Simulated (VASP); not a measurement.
# GaPt3 (Pm-3m) in VASP: notebook

The runs below take GaPt3 through single point, relaxation of cell and atoms, with LDA.

Program: VASP 6.6.1. These are calculated values, not measurements. Logs are shortened: lines on timing, memory, paths and dates and some standing lists are left out, and cuts for length are marked.

### Step 1. The cell of the first run

The structure is cubic, space group Pm-3m (No. 221). The conventional cell has a = 3.864 Å, b = 3.864 Å, c = 3.864 Å, α = 90.00°, β = 90.00°, γ = 90.00°. Within 3.6 Å of Ga (site symmetry m-3m) lie 12 Pt at 2.73 Å. Pt (site symmetry 4/mmm) has 4 Ga at 2.73 Å and 8 Pt at 2.73 Å within 3.6 Å.

### Step 2. Single point, LDA

File INCAR:

```
ALGO     = Normal         # electronic algorithm
EDIFF    = 1E-7           # SCF threshold, eV
ENCUT    = 520            # plane-wave cutoff, eV
GGA      = CA             # functional
ISIF     = 2              # what is computed and relaxed
ISMEAR   = 0              # smearing method
LASPH    = True           # aspherical terms in the spheres
LCHARG   = True           # write CHGCAR
LELF     = True           # ELF
LREAL    = False          # projectors in reciprocal space
LVHAR    = True         
LWAVE    = False          # write WAVECAR
NBANDS   = 30             # bands
NELM     = 100            # most SCF steps
PREC     = Accurate       # precision mode
SIGMA    = 0.1            # smearing width, eV
```

File KPOINTS:

```
k-points
0
Gamma
  12 12 12
```

File POSCAR:

```
GaPt3
1.0
    3.8637460552      0.0000000000      0.0000000000
    0.0000000000      3.8637460552      0.0000000000
    0.0000000000      0.0000000000      3.8637460552
Ga Pt
1 3
Direct
    0.0000000000      0.0000000000      0.0000000000
    0.0000000000      0.5000000000      0.5000000000
    0.5000000000      0.5000000000      0.0000000000
    0.5000000000      0.0000000000      0.5000000000
```

Potentials or basis: VASP PAW LDA potentials, release 64 (Ga_d, Pt).

Launch:

```console
$ cat potpaw_LDA.64/Ga_d/POTCAR potpaw_LDA.64/Pt/POTCAR > POTCAR
$ mpirun -np 1 vasp_std > vasp.out
```

OUTCAR:

```text
EDIFF = 1E-7
   ENCUT = 520
   GGA = CA
   ISIF = 2
   ISMEAR = 0
   LASPH = True
   LREAL = False
   NELM = 100
   PREC = Accurate

 ion  position               nearest neighbor table
   1  0.000  0.000  0.000-   2 2.73   3 2.73   4 2.73   2 2.73   4 2.73   2 2.73   3 2.73   2 2.73
                             3 2.73   4 2.73   4 2.73   3 2.73
   2  0.000  0.500  0.500-   1 2.73   3 2.73   4 2.73   1 2.73   3 2.73   1 2.73   4 2.73   1 2.73
                             3 2.73   4 2.73   3 2.73   4 2.73
   3  0.500  0.500  0.000-   1 2.73   2 2.73   4 2.73   2 2.73   4 2.73   1 2.73   4 2.73   4 2.73
                             1 2.73   2 2.73   2 2.73   1 2.73
   4  0.500  0.000  0.500-   1 2.73   2 2.73   3 2.73   1 2.73   3 2.73   2 2.73   3 2.73   3 2.73
                             1 2.73   2 2.73   1 2.73   2 2.73

  LATTYP: Found a simple cubic cell.
 ALAT       =     3.8637460552

  Lattice vectors:

 A1 = (   3.8637460552,   0.0000000000,   0.0000000000)
 A2 = (   0.0000000000,   3.8637460552,   0.0000000000)
 A3 = (   0.0000000000,   0.0000000000,   3.8637460552)

Analysis of symmetry for initial positions (statically):
=====================================================================
 Subroutine PRICEL returns:
 Original cell was already a primitive cell.

 Routine SETGRP: Setting up the symmetry group for a
 simple cubic supercell.

 Subroutine GETGRP returns: Found 48 space group operations
 (whereof 48 operations were pure point group operations)
 out of a pool of 48 trial point group operations.

The static configuration has the point symmetry O_h .

Analysis of symmetry for dynamics (positions and initial velocities):
=====================================================================
 Subroutine PRICEL returns:
 Original cell was already a primitive cell.

 Routine SETGRP: Setting up the symmetry group for a
 simple cubic supercell.

 Subroutine GETGRP returns: Found 48 space group operations
 (whereof 48 operations were pure point group operations)
 out of a pool of 48 trial point group operations.

The dynamic configuration has the point symmetry O_h .

 Subroutine INISYM returns: Found 48 space group operations
 (whereof 48 operations are pure point group operations),
 and found     1 'primitive' translations

----------------------------------------------------------------------------------------

                                     Primitive cell

  volume of cell :      57.6801

  direct lattice vectors                    reciprocal lattice vectors
     3.863746055  0.000000000  0.000000000     0.258816181  0.000000000  0.000000000
     0.000000000  3.863746055  0.000000000     0.000000000  0.258816181  0.000000000
     0.000000000  0.000000000  3.863746055     0.000000000  0.000000000  0.258816181

  length of vectors
     3.863746055  3.863746055  3.863746055     0.258816181  0.258816181  0.258816181

  position of ions in fractional coordinates (direct lattice)
     0.000000000  0.000000000  0.000000000
     0.000000000  0.500000000  0.500000000
     0.500000000  0.500000000  0.000000000
     0.500000000  0.000000000  0.500000000

  ion indices of the primitive-cell ions
   primitive index   ion index
                 1           1
                 2           2
                 3           3
                 4           4

----------------------------------------------------------------------------------------

 KPOINTS: k-points

Automatic generation of k-mesh.
 Grid dimensions read from file:
 generate k-points for:   12   12   12

 Generating k-lattice:

  Cartesian coordinates                     Fractional coordinates (reciprocal lattice)
     0.021568015  0.000000000  0.000000000     0.083333333  0.000000000  0.000000000
     0.000000000  0.021568015  0.000000000     0.000000000  0.083333333  0.000000000
     0.000000000  0.000000000  0.021568015     0.000000000  0.000000000  0.083333333

  Length of vectors
     0.021568015  0.021568015  0.021568015

  Shift w.r.t. Gamma in fractional coordinates (k-lattice)
     0.000000000  0.000000000  0.000000000

 Subroutine IBZKPT returns following result:
 ===========================================

 Found     84 irreducible k-points:

 Following reciprocal coordinates:
            Coordinates               Weight
  0.000000  0.000000  0.000000      1.000000
  0.083333  0.000000  0.000000      6.000000
  0.166667  0.000000  0.000000      6.000000
  0.250000  0.000000  0.000000      6.000000
  0.333333  0.000000  0.000000      6.000000
  0.416667  0.000000  0.000000      6.000000
[... 16 lines left out ...]
  0.333333  0.333333  0.000000     12.000000
  0.416667  0.333333  0.000000     24.000000
 [... further k-points ...]
   k-points           NKPTS =     84   k-points in BZ     NKDIM =     84   number of bands    NBANDS=     30
   number of dos      NEDOS =    301   number of ions     NIONS =      4
   total plane-waves  NPLWV =  27000
   dimension x,y,z NGX =    30 NGY =   30 NGZ =   30
   dimension x,y,z NGXF=    60 NGYF=   60 NGZF=   60
   ions per type =               1   3
   NGX,Y,Z   is equivalent  to a cutoff of  12.91, 12.91, 12.91 a.u.
   NGXF,Y,Z  is equivalent  to a cutoff of  25.82, 25.82, 25.82 a.u.
 SYSTEM =  unknown system
   PREC   = accura    normal or accurate (medium, high low for compatibility)
   ISTART =      0    job   : 0-new  1-cont  2-samecut
   ICHARG =      2    charge: 1-file 2-atom 10-const
   ISPIN  =      1    spin polarized calculation?
   LNONCOLLINEAR =      F non collinear calculations
   LSORBIT =      F    spin-orbit coupling
   LASPH  =      T    aspherical Exc in radial PAW
   ENCUT  =  520.0 eV  38.22 Ry    6.18 a.u.   7.18  7.18  7.18*2*pi/ulx,y,z
   NELM   =    100;   NELMIN=  2; NELMDL= -5     # of ELM steps
   EDIFF  = 0.1E-06   stopping-criterion for ELM
   LREAL  =      F    real-space projection
   EDIFFG = 0.1E-05   stopping-criterion for IOM
   NSW    =      0    number of steps for IOM
   IBRION =     -1    ionic relax: 0-MD 1-quasi-New 2-CG
   NFREE  =      0    steps in history (QN), initial steepest desc. (CG)
   ISIF   =      2    stress and relaxation
   ISYM   =      2    0-nonsym 1-usesym 2-fastsym
   POTIM  = 0.5000    time-step for ionic-motion
   TEBEG  =    0.0;   TEEND  =   0.0 temperature during run
   PSTRESS=    0.0 pullay stress
   NELECT =      43.0000    total number of electrons
   NUPDOWN=      -1.0000    fix difference up-down
   EMIN   =  10.00;   EMAX   =-10.00  energy-range for DOS
   EFERMI =   0.00;   METHOD = LEGACY
   ISMEAR =     0;   SIGMA  =   0.10  broadening in eV -4-tet -1-fermi 0-gaus
   EFERMI_NEDOS =   21; number of points for ismear=-14 and -15
   IALGO  =     38    algorithm
   IMIX   =      4    mixing-type and parameters
     AMIX     =   0.40;   BMIX     =  1.00
     AMIX_MAG =   1.60;   BMIX_MAG =  1.00
  volume/ion in A,a.u.               =      14.42        97.31
  Fermi-wavevector in a.u.,A,eV,Ry     =   1.484416  2.805140 29.980329  2.203492
  Thomas-Fermi vector in A             =   2.597956
   LORBIT       =      0    0 simple, 1 ext, 2 COOP (PROOUT), +10 PAW based schemes
   GGA     = CA    functional components
   LHFCALC =     F    Hartree Fock is set to
   AEXX    =    0.0000 exact exchange contribution
   IVDW    =     0    specifies the selected vdW correction
   LEPSILON=     F    determine dielectric tensor
   LRPA    =     F    only Hartree local field effects (RPA)
 non-spin polarized calculation
 Gauss-broadening in eV      SIGMA  =   0.10
  energy-cutoff  :      520.00
  volume of cell :       57.68
 maximum number of plane-waves:      1596
 NGX is ok and might be reduce to    30

 number of electron      42.9999985 magnetization

 Free energy of the ion-electron system (eV)
  ---------------------------------------------------
  ext. energy  EPLUGINS =         0.00000000
  ---------------------------------------------------
  free energy    TOTEN  =       -27.92308417 eV

  energy without entropy =      -27.90835143  energy(sigma->0) =      -27.91571780

 E-fermi :  10.8043     XC(G=0): -13.6679

 val. band max:       10.7913989254   @ k =   0.0000   0.0000   0.0000
 cond. band min:      10.8130943810   @ k =   0.4167   0.1667   0.0833
 fundamental gap:      0.0216954556
 Fermi energy:        10.8042741855

 k-point     1 :       0.0000    0.0000    0.0000
  band No.  band energies     occupation
      1      -4.0791      2.00000
      2      -4.0791      2.00000
      3      -4.0561      2.00000
      4      -4.0561      2.00000
      5      -4.0561      2.00000
      6      -0.5372      2.00000
[... 22 lines left out ...]
     29      19.6810      0.00000
     30      19.6810      0.00000

 k-point     2 :       0.0833    0.0000    0.0000
  band No.  band energies     occupation
      1      -4.0768      2.00000
      2      -4.0747      2.00000
      3      -4.0555      2.00000
      4      -4.0538      2.00000
      5      -4.0538      2.00000
      6      -0.4493      2.00000
[... 22 lines left out ...]
     29      19.7717      0.00000
     30      20.3775      0.00000

 k-point     3 :       0.1667    0.0000    0.0000
  band No.  band energies     occupation
      1      -4.0705      2.00000
      2      -4.0626      2.00000
      3      -4.0539      2.00000
      4      -4.0477      2.00000
      5      -4.0477      2.00000
      6      -0.1884      2.00000
[... 22 lines left out ...]
     29      19.8779      0.00000
     30      21.4467      0.00000

 k-point     4 :       0.2500    0.0000    0.0000
  band No.  band energies     occupation
      1      -4.0621      2.00000
      2      -4.0517      2.00000
      3      -4.0463      2.00000
      4      -4.0394      2.00000
      5      -4.0394      2.00000
      6       0.2361      2.00000
[... 616 lines left out ...]
     29      21.1038      0.00000
     30      23.3480      0.00000

 k-point    23 :       0.3333    0.3333    0.0000
  band No.  band energies     occupation
      1      -4.0534      2.00000
      2      -4.0308      2.00000
      3      -4.0285      2.00000
      4      -4.0282      2.00000
      5      -3.9985      2.00000
      6       1.9083      2.00000
[... 22 lines left out ...]
     29      21.2374      0.00000
     30      21.3010      0.00000

 k-point    24 :       0.4167    0.3333    0.0000
  band No.  band energies     occupation
      1      -4.0556      2.00000
      2      -4.0293      2.00000
      3      -4.0271      2.00000
      4      -4.0244      2.00000
      5      -3.9894      2.00000
      6       2.4050      2.00000
[... 22 lines left out ...]
     29      20.7660      0.00000
     30      21.9719      0.00000

 [... further k-points ...]

------------------------ aborting loop because EDIFF is reached ----------------------------------------

  FORCE on cell =-STRESS in cart. coord.  units (eV):
  Direction    XX          YY          ZZ          XY          YZ          ZX
  --------------------------------------------------------------------------------------
  -------------------------------------------------------------------------------------
  Total        0.3098025      0.3098025      0.3098025     -0.0000000     -0.0000000      0.0000000
  in kB        8.6053750      8.6053750      8.6053750     -0.0000000     -0.0000000      0.0000000
  external PRESSURE =       8.6053750 kB  Pullay stress =       0.0000000 kB

 VOLUME and BASIS-vectors are now :
 -----------------------------------------------------------------------------
  energy-cutoff  :      520.00
  volume of cell :       57.68
      direct lattice vectors                 reciprocal lattice vectors
     3.863746055  0.000000000  0.000000000     0.258816181  0.000000000  0.000000000
     0.000000000  3.863746055  0.000000000     0.000000000  0.258816181  0.000000000
     0.000000000  0.000000000  3.863746055     0.000000000  0.000000000  0.258816181

 POSITION                                       TOTAL-FORCE (eV/Angst)
 -----------------------------------------------------------------------------------
      0.00000      0.00000      0.00000         0.000000      0.000000      0.000000
      0.00000      1.93187      1.93187         0.000000      0.000000      0.000000
      1.93187      1.93187      0.00000         0.000000      0.000000      0.000000
      1.93187      0.00000      1.93187         0.000000      0.000000      0.000000
 -----------------------------------------------------------------------------------
    total drift:                                0.000000      0.000000     -0.000000

  FREE ENERGIE OF THE ION-ELECTRON SYSTEM (eV)
  ---------------------------------------------------
  free  energy   TOTEN  =       -27.9230841710 eV

  energy  without entropy=      -27.9083514280  energy(sigma->0) =      -27.91571780
```

Wall time 72 s (1 thread of Intel Xeon Platinum 8559C (Emerald Rapids), shared host); peak memory 0.24 GiB.

What came out:

```yaml
Free_energy: -27.9231 eV
Pressure: 0.9 GPa
Band_gap_on_the_k_mesh: zero (an odd number of electrons rules out a gap without spin polarisation)
```

Levels at points of the mesh, in eV from the Fermi level:
```
           k point  band 18  band 19  band 20  band 21  band 22  band 23  band 24  band 25
(0.00, 0.00, 0.00)    -0.01    -0.01    -0.01     0.19     0.69     0.69     0.69     4.40
(0.50, 0.00, 0.00)    -2.22    -2.22    -1.96    -0.72     0.69     3.10     5.51     5.51
(0.50, 0.50, 0.00)    -2.61    -2.12    -1.75    -1.56    -0.85     1.75     1.75     6.34
(0.50, 0.50, 0.50)    -2.34    -1.64    -1.64    -0.44     0.21     0.21     0.21     2.23
```

Caveat: spin-orbit coupling is left out, which moves the levels of the heavy elements.

### Step 3. Relaxation of cell and atoms, LDA

This run uses another cell than the first one, of 15.32 Å³/atom.

File INCAR:

```
  ALGO = Normal
  EDIFF = 1E-6
  EDIFFG = -0.005
  ENCUT = 600
  GGA = CA
  IBRION = 2
  ISIF = 3
  ISMEAR = 0
  LASPH = True
  LCHARG = False
  LREAL = False
  LWAVE = False
  NELM = 100
  NSW = 70
  PREC = Accurate
  SIGMA = 0.1
```

KPOINTS is that of step 2.

File POSCAR:

```
GaPt3
1.0
    3.9424667735      0.0000000000      0.0000000000
    0.0000000000      3.9424667735      0.0000000000
    0.0000000000      0.0000000000      3.9424667735
Ga Pt
1 3
Direct
    0.0000000000      0.0000000000      0.0000000000
    0.0000000000      0.5000000000      0.5000000000
    0.5000000000      0.5000000000      0.0000000000
    0.5000000000      0.0000000000      0.5000000000
```

Potentials or basis: VASP PAW LDA potentials, release 64 (Ga_d, Pt).

Launch:

```console
$ cat potpaw_LDA.64/Ga_d/POTCAR potpaw_LDA.64/Pt/POTCAR > POTCAR
$ mpirun -np 1 vasp_std > vasp.out
```

Run time: 3.7 min. Hardware: 1 thread of Intel Xeon Platinum 8559C (Emerald Rapids), shared host; peak memory 0.28 GiB.

It converged, with:

```
Free energy                           : -27.9245 eV
Relaxed volume                        : 14.47 Å³/atom
Relaxed cell                          : a = 3.868 Å, b = 3.868 Å, c = 3.868 Å, α = 90.00°, β = 90.00°, γ = 90.00°
Space group after relaxing (to 0.1 Å) : Pm-3m (No. 221)
Energy gained by relaxing             : 36.4 meV/atom
Ionic steps                           : 7
Pressure after relaxing               : 0.0 GPa
Band gap on the k mesh                : zero (an odd number of electrons rules out a gap without spin polarisation)
```

Step by step:
```tsv
step	energy change (eV)	largest force (eV/Å)	pressure (GPa)	volume (Å³)
1	0.0000	0.0000	-12.99	61.28
2	0.7627	0.0000	47.66	50.91
3	-0.1454	0.0000	-0.68	58.03
4	-0.1457	0.0000	-0.12	57.91
5	-0.1457	0.0000	0.12	57.85
6	-0.1457	0.0000	-0.21	57.93
7	-0.1457	0.0000	-0.04	57.89
```

Final structure:
```xyz
4
Lattice="3.8684 0.0000 0.0000 0.0000 3.8684 0.0000 0.0000 0.0000 3.8684" Properties=species:S:1:pos:R:3 pbc="T T T"
Ga    0.0000    0.0000    0.0000
Pt    0.0000    1.9342    1.9342
Pt    1.9342    1.9342    0.0000
Pt    1.9342    0.0000    1.9342
```

Levels at points of the mesh, in eV from the Fermi level:
```tsv
k point	band 18	band 19	band 20	band 21	band 22	band 23	band 24	band 25
(0.00, 0.00, 0.00)	0.00	0.00	0.00	0.19	0.68	0.68	0.68	4.37
(0.50, 0.00, 0.00)	-2.21	-2.21	-1.95	-0.71	0.68	3.08	5.50	5.50
(0.50, 0.50, 0.00)	-2.59	-2.11	-1.74	-1.55	-0.84	1.75	1.75	6.33
(0.50, 0.50, 0.50)	-2.32	-1.63	-1.63	-0.43	0.20	0.20	0.20	2.21
```

Caveat: spin-orbit coupling is left out, which moves the levels of the heavy elements.

The gap in the log of VASP goes by the Fermi energy; the results here count the filled bands.